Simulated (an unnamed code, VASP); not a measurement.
## One calculation of Al8H, two programs

```
Al H
1.0
     5.71352    0.00000    0.00000
     0.00000    8.08013    0.00000
     0.00000    0.00000   22.24328
Al H
16 2
Cartesian
  1.4284 2.0200 4.0000
  1.4284 6.0601 4.0000
  4.2851 2.0200 4.0000
  4.2851 6.0601 4.0000
  0.0000 0.0000 5.4284
  0.0000 4.0401 5.4284
  2.8568 0.0000 5.4284
  2.8568 4.0401 5.4284
  1.4284 2.0200 6.9012
  1.4284 6.0601 6.9012
  4.2851 2.0200 6.9012
  4.2851 6.0601 6.9012
  0.0000 0.0000 8.2433
  0.0000 4.0401 8.2433
  2.8568 0.0000 8.2433
  2.8568 4.0401 8.2433
  4.2851 -1.1175 9.6533
  4.2851 1.1175 9.6533
```

Alike in both runs: task single point; functional PBE; k mesh 5 × 4 × 1; occupations gaussian, width 0.1 eV; no spin polarisation.

|  | VASP | unnamed code |
| --- | --- | --- |
| version | VASP 6.6.1 | unnamed code |
| potentials or method | VASP PAW PBE potentials, release 64 (Al, H) | scalar-relativistic, plane waves, PAW |
| plane-wave cutoff (eV) | 520 | 420 |
| valence electrons in the cell | 50 | 50 |

|  | VASP | unnamed code | unnamed code less VASP |
| --- | --- | --- | --- |
| gap on the k mesh at the Fermi level (eV) | none | none | - |
| rms of the force components (eV/Å) | 0.398 | 0.398 | -0.0002 |

Atom by atom the forces differ by 0.001 eV/Å (rms over components). A gap of «none» marks a metal or a gap that the smearing closes.

How long it took:

- unnamed code: 37 s of wall time on 1 thread of an Arm Neoverse V2, started by `dft run input.yaml --threads 1 --pin off --max-ram 3072MiB --backend cpu --events-out ev --progress --plain --runs-dir out`.

Each run was timed once on a host shared with other jobs, which can slow it. A run may also have computed things that aren't shown. The unnamed code was a development build. These times show the scale of the cost.
